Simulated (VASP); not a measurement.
Here is a VASP 6.6.1 calculation.

POSCAR

```
MgI2
1.0
    4.0840471951      0.0000000000      0.0000000000
   -2.0420235975      3.5368886212      0.0000000000
    0.0000000000      0.0000000000      6.7870156286
I Mg
2 1
Direct
    0.6666666667      0.3333333333      0.7500000000
    0.3333333333      0.6666666667      0.2500000000
    0.0000000000      0.0000000000      0.0000000000
```

File INCAR.step1:

```
SYSTEM = MgI2
PREC = Accurate
ENCUT = 520
ISMEAR = -1
SIGMA = 0.05
LREAL = .FALSE.
LASPH = .TRUE.
NELM = 100
NBANDS = 15
GGA = PE
ALGO = Normal
EDIFF = 1E-4
LWAVE = .TRUE.
LCHARG = .FALSE.
```

Contents of INCAR.step2:

```
SYSTEM = MgI2
PREC = Accurate
ENCUT = 520
EDIFF = 1E-6
ISMEAR = -1
SIGMA = 0.05
LREAL = .FALSE.
LASPH = .TRUE.
NELM = 100
ALGO = Normal
ISIF = 2
LWAVE = .FALSE.
LCHARG = .FALSE.
METAGGA = R2SCAN
LMIXTAU = .TRUE.
NBANDS = 15
ISTART = 1
```

KPOINTS

```
Automatic mesh
0
G
  8 8 4
  0 0 0
```

Potentials or basis: VASP PAW PBE potentials, release 64 (I, Mg).

Launch:

```sh
$ cat potpaw_PBE.64/I/POTCAR potpaw_PBE.64/Mg/POTCAR > POTCAR
$ cp INCAR.step1 INCAR
$ mpirun -np 1 vasp_std > vasp.out
$ cp INCAR.step2 INCAR
$ mpirun -np 1 vasp_std > vasp.out
```

(1) Estimate the band gap on the k mesh.

(2) Estimate the largest force.

(3) What does it give for the pressure?

Results:

(1) 4.12 eV (least direct gap 4.64 eV).

(2) 0.135 eV/Å.

(3) 1.5 GPa.

Caveat: the PAW data sets were made with another functional, which shifts forces and pressure a little; spin-orbit coupling is left out, which moves the levels of the heavy elements.

The r2SCAN single point behind this (3 atoms in its input) took 3.4 min of wall time on one MPI rank of Intel Xeon Platinum 8259CL (Skylake/Cascade Lake). The host was shared with other jobs.
